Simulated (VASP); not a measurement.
# AcAs (F-43m) in VASP: a series of runs, part 2 of 2

VASP 6.6.1.

## Step 4: Single point, PBEsol (40.42 Å³/atom)

This run uses another cell than the first one, of 40.42 Å³/atom.

INCAR reads:

```
PREC = Accurate
ENCUT = 500
EDIFF = 1E-6
ISMEAR = 0
SIGMA = 0.05
LREAL = F
LASPH = T
NELM = 200
ALGO = Normal
ISIF = 2
LWAVE = F
LCHARG = F
GGA = PS
NBANDS = 15
GGA_COMPAT = F
LMAXMIX = 6
```

KPOINTS reads:

```
regular mesh
0
Gamma
  6 6 6
```

POSCAR reads:

```
AcAs
1.0
    0.0000000000      3.4319582318      3.4319582318
    3.4319582318      0.0000000000      3.4319582318
    3.4319582318      3.4319582318      0.0000000000
Ac As
1 1
Direct
    0.0000000000      0.0000000000      0.0000000000
    0.2500000000      0.2500000000      0.2500000000
```

Potentials or basis: VASP PAW PBE potentials, release 64 (Ac, As).

Command:

```sh
$ cat potpaw_PBE.64/Ac/POTCAR potpaw_PBE.64/As/POTCAR > POTCAR
$ mpirun -np 1 vasp_std > vasp.out
```

OUTCAR:

```text
PREC = Accurate
   ENCUT = 500
   EDIFF = 1E-6
   ISMEAR = 0
   LREAL = F
   LASPH = T
   NELM = 200
   ISIF = 2
   GGA = PS

 ion  position               nearest neighbor table
   1  0.000  0.000  0.000-   2 2.97   2 2.97   2 2.97   2 2.97
   2  0.250  0.250  0.250-   1 2.97   1 2.97   1 2.97   1 2.97

  LATTYP: Found a face centered cubic cell.
 ALAT       =     6.8639164636

  Lattice vectors:

 A1 = (   0.0000000000,   3.4319582318,   3.4319582318)
[... 463 lines left out ...]
------------------------ aborting loop because EDIFF is reached ----------------------------------------

  FORCE on cell =-STRESS in cart. coord.  units (eV):
  Direction    XX          YY          ZZ          XY          YZ          ZX
  --------------------------------------------------------------------------------------
  -------------------------------------------------------------------------------------
  Total        0.9845616      0.9845616      0.9845616      0.0000000      0.0000000      0.0000000
  in kB       19.5118066     19.5118066     19.5118066      0.0000000      0.0000000      0.0000000
  external PRESSURE =      19.5118066 kB  Pullay stress =       0.0000000 kB

 VOLUME and BASIS-vectors are now :
 -----------------------------------------------------------------------------
  energy-cutoff  :      500.00
  volume of cell :       80.85
      direct lattice vectors                 reciprocal lattice vectors
     0.000000000  3.431958232  3.431958232    -0.145689419  0.145689419  0.145689419
     3.431958232  0.000000000  3.431958232     0.145689419 -0.145689419  0.145689419
     3.431958232  3.431958232  0.000000000     0.145689419  0.145689419 -0.145689419

 POSITION                                       TOTAL-FORCE (eV/Angst)
 -----------------------------------------------------------------------------------
      0.00000      0.00000      0.00000        -0.000000      0.000000      0.000000
      1.71598      1.71598      1.71598         0.000000     -0.000000     -0.000000
 -----------------------------------------------------------------------------------
    total drift:                               -0.000000     -0.000000     -0.000000

  FREE ENERGIE OF THE ION-ELECTRON SYSTEM (eV)
  ---------------------------------------------------
  free  energy   TOTEN  =       -11.4440664334 eV

  energy  without entropy=      -11.4440664334  energy(sigma->0) =      -11.44406643
```

stdout:

```text
POSCAR found type information on POSCAR AcAs
 POSCAR found :  2 types and       2 ions
 scaLAPACK will be used
 -----------------------------------------------------------------------------
|                                                                             |
|                                                                             |
|     You enforced a specific xc type in the INCAR file but a different       |
|     I HOPE YOU KNOW WHAT YOU ARE DOING!                                     |
|                                                                             |
 -----------------------------------------------------------------------------

 LDA part: xc-table for (Slater+PW92), standard interpolation
 POSCAR, INCAR and KPOINTS ok, starting setup
 FFT: planning ... GRIDC
 FFT: planning ... GRID_SOFT
 FFT: planning ... GRID
 WAVECAR not read
 entering main loop
```

Wall time 10 s (1 thread of Intel Xeon 6975P-C (Granite Rapids), shared host); peak memory 0.21 GiB.

What came out:

```
Free energy            : -11.4441 eV
Pressure               : 2.0 GPa
Band gap on the k mesh : 1.02 eV (least direct gap 1.35 eV)
```

Levels at points of the mesh, in eV from the valence-band top:
```tsv
k point	band 6	band 7	band 8	band 9	band 10	band 11
(0.00, 0.00, 0.00)	-1.34	-1.34	-1.34	1.02	3.22	3.22
(0.50, 0.00, 0.00)	-1.38	-0.92	-0.92	2.88	3.29	3.55
(0.50, 0.50, 0.00)	-2.28	0.00	0.00	1.41	3.01	4.41
```

Caveat: the PAW data sets were made with another functional, which shifts forces and pressure a little; spin-orbit coupling is left out, which moves the levels of the heavy elements. A k mesh can miss the band edges.

## Step 5: Single point, PBEsol

This run uses another cell than the first one, of 42.28 Å³/atom.

INCAR is that of step 4.

KPOINTS is that of step 4.

POSCAR reads:

```
AcAs
1.0
    0.0000000000      3.4836282456      3.4836282456
    3.4836282456      0.0000000000      3.4836282456
    3.4836282456      3.4836282456      0.0000000000
Ac As
1 1
Direct
    0.0000000000      0.0000000000      0.0000000000
    0.2500000000      0.2500000000      0.2500000000
```

Command:

```sh
$ cat potpaw_PBE.64/Ac/POTCAR potpaw_PBE.64/As/POTCAR > POTCAR
$ mpirun -np 1 vasp_std > vasp.out
```

Wall time 12 s (1 thread of Intel Xeon 6975P-C (Granite Rapids), shared host); peak memory 0.21 GiB.

It converged, with:

* Free energy: -11.4654 eV
* Pressure: 0.0 GPa
* Band gap on the k mesh: 1.00 eV (least direct gap 1.38 eV)

Levels at points of the mesh, in eV from the valence-band top:
```
           k point  band 6  band 7  band 8  band 9  band 10  band 11
(0.00, 0.00, 0.00)   -1.23   -1.23   -1.23    1.00     3.19     3.19
(0.50, 0.00, 0.00)   -1.35   -0.84   -0.84    2.87     3.27     3.50
(0.50, 0.50, 0.00)   -2.14   -0.01   -0.01    1.44     2.95     4.33
```

Caveat: the PAW data sets were made with another functional, which shifts forces and pressure a little; spin-orbit coupling is left out, which moves the levels of the heavy elements.

## Step 6: Overview

```csv
cell,k mesh,gap on the mesh (eV),pressure (GPa)
"a = 5.098 Å, angles 60.0°, 2 atoms",4 × 4 × 4,0.94,-3.5
"a = 5.250 Å, angles 60.0°, 2 atoms",4 × 4 × 4,0.87,-5.4
"a = 4.854 Å, angles 60.0°, 2 atoms",6 × 6 × 6,1.02,2.0
"a = 4.927 Å, angles 60.0°, 2 atoms",6 × 6 × 6,1.00,0.0
```

Alike in all rows: task single point; level PBEsol; potentials or basis VASP PAW PBE potentials, release 64 (Ac, As); no spin polarisation; cutoff (eV) 500; smearing gaussian 0.05 eV.

Caveats: the PAW data sets were made with another functional, which shifts forces and pressure a little; spin-orbit coupling is left out, which moves the levels of the heavy elements; the cell stands under tension (at least some runs).

Total energies depend on the potentials used, so only differences within one code and one set of settings carry meaning.
